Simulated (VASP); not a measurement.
A run of VASP 6.6.1 is set up as follows.

File INCAR:

```
SYSTEM = BAs
ALGO = Normal ; DIPOL = 0.5 0.5 0.462
EDIFF = 1E-6 ; ENCUT = 420
GGA = PE ; GGA_COMPAT = .False.
IDIPOL = 3 ; ISIF = 2
ISMEAR = -1 ; LASPH = .True.
LCHARG = .False. ; LDIPOL = .True.
LREAL = .False. ; LWAVE = .False.
NBANDS = 11 ; NELM = 120
NELMDL = -8 ; PREC = Accurate
SIGMA = 0.03
```

File KPOINTS:

```
k-points
0
Gamma
  10 10 1
  0 0 0
```

File POSCAR:

```
BAs
1.0
    3.0511732233      0.0000000000      0.0000000000
    0.0000000000      3.0511732233      0.0000000000
    0.0000000000      0.0000000000     23.8000000000
B As
1 1
Direct
    0.0000000000      0.0000000000      0.4621848739
    0.5000000000      0.5000000000      0.4621848739
```

Potentials or basis: VASP PAW PBE potentials, release 64 (B, As).

Run with:

```bash
$ cat potpaw_PBE.64/B/POTCAR potpaw_PBE.64/As/POTCAR > POTCAR
$ mpirun -np 1 vasp_std > vasp.out
```

Q: What does it give for the band gap on the k mesh?

A: Zero (bands 4 and 5 overlap by 1.59 eV).

The PBE single point behind this (2 atoms in its input) took 64 s on one MPI rank of Intel Xeon (Emerald Rapids). The host was shared, so the time is rough.
